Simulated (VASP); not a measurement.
Runs of VASP 6.6.1 on BaSbPt. The structure is that of space group P-6m2 (No. 187), or close to it. The cells are those of the table. 

```csv
cell,k mesh,gap on the mesh (eV),pressure (GPa)
"a = 4.573, b = 4.573, c = 4.942 Å, angles 90.0, 90.0, 120.0°, 3 atoms",12 × 12 × 8,none,0.4
"a = 4.535, b = 4.535, c = 4.797 Å, angles 90.0, 90.0, 120.0°, 3 atoms",12 × 12 × 8,none,3.5
"a = 4.462, b = 4.462, c = 4.323 Å, angles 90.0, 90.0, 120.0°, 3 atoms",12 × 12 × 10,none,15.9
"a = 4.493, b = 4.493, c = 4.586 Å, angles 90.0, 90.0, 120.0°, 3 atoms",12 × 12 × 8,none,(a)
```

Alike in all rows: task single point; level r2SCAN; potentials or basis VASP PAW PBE potentials, release 64 (Ba_sv, Sb, Pt); no spin polarisation; cutoff (eV) 520; smearing gaussian 0.1 eV.

**Question.** Fill in the values left out.

**Answer.** (a) 8.6.

Caveats: the PAW data sets were made with another functional, which shifts forces and pressure a little; spin-orbit coupling is left out, which moves the levels of the heavy elements; the cell stands under pressure (at least some runs).

A k mesh can miss the band edges, and the runs leave out spin-orbit coupling on Ba, Pt, Sb.

A gap of «none» marks levels without a gap at the run's occupations.

Run times: 4 timed runs behind this (r2SCAN single point; inputs of 3 atoms) needed 9.4 to 14 min of wall time each, on one MPI rank of virtual AMD Turin. Launch command: `mpirun -np 1 vasp_std > vasp.out`. The hosts were shared with other jobs, which can slow a run.
